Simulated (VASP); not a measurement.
Set up this calculation in VASP 6.6.1, as the native input.

- Task: single point
- Functional: PBE
- Dispersion: D3(BJ)
- Potentials or basis: VASP PAW PBE potentials, release 64 (Si, O)
- Cutoff: 520 eV
- k mesh: 12 × 12 × 1
- Occupations: methfessel-paxton, width 0.02 eV
- Spin: no spin polarisation
- Dipole correction: yes
- Further INCAR settings: ALGO = Normal; EDIFF = 1e-06; NBANDS = 15; NELMDL = -8

The structure of SiO2 lies in POSCAR:

```
SiO2
1.0
    2.7195851443      0.0000000000      0.0000000000
   -1.3597925721      2.3552298227      0.0000000000
    0.0000000000      0.0000000000     32.0000000000
Si O
1 2
Direct
    0.0000000000      0.0000000000      0.5000000000
    0.3333333333      0.6666666667      0.5340741777
    0.3333333333      0.6666666667      0.4659258223
```

One way to write it, as run:

INCAR

```
ALGO = Normal
DIPOL = 0.5 0.5 0.500
EDIFF = 1E-6
ENCUT = 520
GGA = PE
GGA_COMPAT = False
IDIPOL = 3
ISIF = 2
ISMEAR = 1
IVDW = 12
LASPH = True
LCHARG = False
LDIPOL = True
LREAL = False
LWAVE = False
NBANDS = 15
NELM = 120
NELMDL = -8
PREC = Accurate
SIGMA = 0.02
```

KPOINTS

```
k-points
0
Gamma
  12 12 1
```

Potentials or basis: VASP PAW PBE potentials, release 64 (Si, O).

Launch:

```bash
$ cat potpaw_PBE.64/Si/POTCAR potpaw_PBE.64/O/POTCAR > POTCAR
$ mpirun -np 1 vasp_std > vasp.out
```

It gave:

```json
{
 "Largest force": "0.041 eV/Å",
 "Band gap on the k mesh": "2.35 eV (least direct gap 3.26 eV)",
 "Dispersion energy per atom": "-0.124 eV"
}
```

It took 86 s on 1 thread of Intel Xeon 8259CL (shared host), peak memory 0.32 GiB.
